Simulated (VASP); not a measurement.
Sn4O7 (a cell with a defect), 11 atoms in the cell. The cell holds a defect, 11 atoms: a = 5.692 Å, b = 5.692 Å, c = 5.692 Å, α = 69.33°, β = 69.33°, γ = 69.33°.  This cell differs from its parent crystal: atoms taken out, atom 11 moved 0.333 of the way to it and -0.167 Å across, host rigid.

```yaml
Program: VASP 6.6.1
Task: single point
Functional: PBE
Dispersion: D3(BJ)
Potentials_or_basis: VASP PAW PBE potentials, release 64 (Sn_d, O)
Cutoff: 520 eV
k_mesh: 6 × 6 × 6
Occupations: gaussian, width 0.05 eV
Spin: no spin polarisation
Dipole_correction: no
Charge: 2
Further_INCAR_settings: ALGO = Normal; EDIFF = 1e-06; NBANDS = 60; NELECT = 96.0
```

Potentials or basis: VASP PAW PBE potentials, release 64 (Sn_d, O).

Run with:

```console
$ cat potpaw_PBE.64/Sn_d/POTCAR potpaw_PBE.64/O/POTCAR > POTCAR
$ mpirun -np 4 vasp_std > vasp.out
```

Hardware: 4 MPI ranks on Oxide Virtual Turin-like Processor, on a shared host.

**Question.** Estimate the wall time of this run.

**Answer.** Run time: 11 min on 4 MPI ranks on Oxide Virtual Turin-like Processor (shared host), peak memory 0.75 GiB a rank. Counts: scf iterations 16, k points 112.
